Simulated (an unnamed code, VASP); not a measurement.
# Ni3Ge: VASP beside the unnamed code

Contents of POSCAR:

```
Ni3Ge
1.0
    3.4921308755      0.0330371922      0.0133476459
    0.0330371922      3.5189143404     -0.0344976617
    0.0133476459     -0.0344976617      3.5199447481
Ni Ge
3 1
Direct
    0.4739496166      0.0232595574      0.5124385135
   -0.0224428142      0.4625648026      0.4958186937
    0.4663278887      0.5002115001     -0.0363427871
   -0.0032233850      0.0275891387     -0.0046931609
```

The input INCAR.step1:

```
SYSTEM = Ni3Ge
PREC     = Accurate       ! precision mode
ENCUT    = 520            ! plane-wave cutoff, eV
ISMEAR   = 0              ! smearing method
SIGMA    = 0.1            ! smearing width, eV
LREAL    = .FALSE.        ! projectors in reciprocal space
LASPH    = .TRUE.         ! aspherical terms in the spheres
NELM     = 80             ! most SCF steps
NBANDS   = 30             ! bands
GGA      = PE             ! functional
ALGO     = Normal         ! electronic algorithm
EDIFF    = 1E-4           ! SCF threshold, eV
LWAVE    = .TRUE.         ! write WAVECAR
LCHARG   = .FALSE.        ! write CHGCAR
```

Contents of INCAR.step2:

```
SYSTEM = Ni3Ge
PREC     = Accurate       ! precision mode
ENCUT    = 520            ! plane-wave cutoff, eV
EDIFF    = 1E-6           ! SCF threshold, eV
ISMEAR   = 0              ! smearing method
SIGMA    = 0.1            ! smearing width, eV
LREAL    = .FALSE.        ! projectors in reciprocal space
LASPH    = .TRUE.         ! aspherical terms in the spheres
NELM     = 80             ! most SCF steps
ALGO     = Normal         ! electronic algorithm
ISIF     = 2              ! what is computed and relaxed
LWAVE    = .FALSE.        ! write WAVECAR
LCHARG   = .FALSE.        ! write CHGCAR
METAGGA  = R2SCAN         ! meta-GGA
LMIXTAU  = .TRUE.       
NBANDS   = 30             ! bands
ISTART   = 1
```

KPOINTS

```
Automatic mesh
0
G
  6 6 6
  0 0 0
```

Input for the unnamed code:

```yaml
crystal:
  lattice:
    - [3.4921308755, 0.0330371922, 0.0133476459]
    - [0.0330371922, 3.5189143404, -0.0344976617]
    - [0.0133476459, -0.0344976617, 3.5199447481]
  atoms:
    - { symbol: Ni, position: [0.4739496166, 0.0232595574, 0.5124385135] }
    - { symbol: Ni, position: [-0.0224428142, 0.4625648026, 0.4958186937] }
    - { symbol: Ni, position: [0.4663278887, 0.5002115001, -0.0363427871] }
    - { symbol: Ge, position: [-0.003223385, 0.0275891387, -0.0046931609] }
basis:
  ecutwfc: 500
kpoints:
  mp_grid: { grid: [6, 6, 6] }
hamiltonian:
  xc: r2scan
scf:
  occupations: { method: gaussian, width: 0.1 }
output:
  forces: true
  stress: true
  eigenvalues: true
```

Change from the starting cell: kmesh displaced: [6, 6, 6] Gamma-centred.

Alike in both runs: task single point; functional r2SCAN; k mesh 6 × 6 × 6; occupations gaussian, width 0.1 eV; no spin polarisation.

```csv
,VASP,unnamed code
version,VASP 6.6.1,unnamed code
potentials or method,"VASP PAW PBE potentials, release 64 (Ni, Ge_d), cutoff 520 eV","scalar-relativistic, plane waves, PAW"
valence electrons in the cell,44,68
```

```csv
,VASP,unnamed code,unnamed code less VASP
gap on the k mesh at the Fermi level (eV),none,none,-
pressure (GPa),11.2,10.9,-0.25
"traceless stress, the component that is largest in VASP (GPa)",3.99,4.00,+0.009
rms of the force components (eV/Å),1.259,1.256,-0.0031
```

VASP's potentials were made for PBE, not for r2SCAN. Atom by atom the forces differ by 0.006 eV/Å (rms over components). A gap of «none» marks a metal or a gap that the smearing closes. VASP's potentials hold 44 valence electrons a cell and the unnamed code's 68, so a difference there can come from the potentials and not from the codes.

Run times:

- unnamed code: 24 s of wall time on 1 thread of an Intel Xeon 6975P-C (Granite Rapids), started by `dft run input.yaml --threads 1 --pin off --max-ram 2560MiB --backend cpu --events-out ev --progress --plain --runs-dir out`.

Each time is that of a single run on a host shared with other jobs, which can slow it. A time includes anything else that the run computed. The unnamed code was a development build.
